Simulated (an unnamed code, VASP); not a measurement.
Two plane-wave programs on CuSb6Ru

```
Cu Sb Ru
1.0
     0.00000    5.07194    5.07194
     5.07194    0.00000    5.07194
     5.07194    5.07194    0.00000
Cu Sb Ru
1 6 1
Cartesian
  5.0719 5.0719 5.0719
  5.0719 5.0719 2.4843
  5.0719 5.0719 7.6595
  2.4843 5.0719 5.0719
  7.6595 5.0719 5.0719
  5.0719 2.4843 5.0719
  5.0719 7.6595 5.0719
  0.0000 0.0000 0.0000
```

Change from the starting cell: species swapped into the HfVF6 type (Fm-3m, No. 225).

Alike in both runs: task single point; functional PBE; k mesh 4 × 4 × 4; occupations gaussian, width 0.1 eV; no spin polarisation.

|  | VASP | unnamed code |
| --- | --- | --- |
| version | VASP 6.6.1 | unnamed code |
| potentials or method | VASP PAW PBE potentials, release 64 (Cu, Sb, Ru_pv) | scalar-relativistic, plane waves, PAW |
| plane-wave cutoff (eV) | 520 | 420 |
| valence electrons in the cell | 55 | 125 |

|  | VASP | unnamed code | unnamed code less VASP |
| --- | --- | --- | --- |
| gap on the k mesh at the Fermi level (eV) | none | none | - |
| pressure (GPa) | 4.1 | 4.3 | +0.19 |
| rms of the force components (eV/Å) | 0.753 | 0.768 | +0.0153 |

Atom by atom the forces differ by 0.015 eV/Å (rms over components). A gap of «none» marks a metal or a gap that the smearing closes. VASP's potentials hold 55 valence electrons a cell and the unnamed code's 125, so a difference there can come from the potentials and not from the codes.

Neither program's run includes spin-orbit coupling.

Run times:

|  | VASP | unnamed code |
| --- | --- | --- |
| wall time | not given | 8.4 s |
| run on | 1 core | 1 thread |
| processor | Intel Xeon Platinum 8488C (Sapphire Rapids) | Arm Neoverse V2 |
| launch command | `mpirun -np 1 vasp_std > vasp.out` | `dft run input.yaml --threads 1 --pin off --max-ram 2048MiB --backend cpu --events-out ev --progress --plain --runs-dir out` |

Each time is that of a single run on a shared host, so it is rough. A run may also have computed things that aren't shown. The unnamed code was a development build.
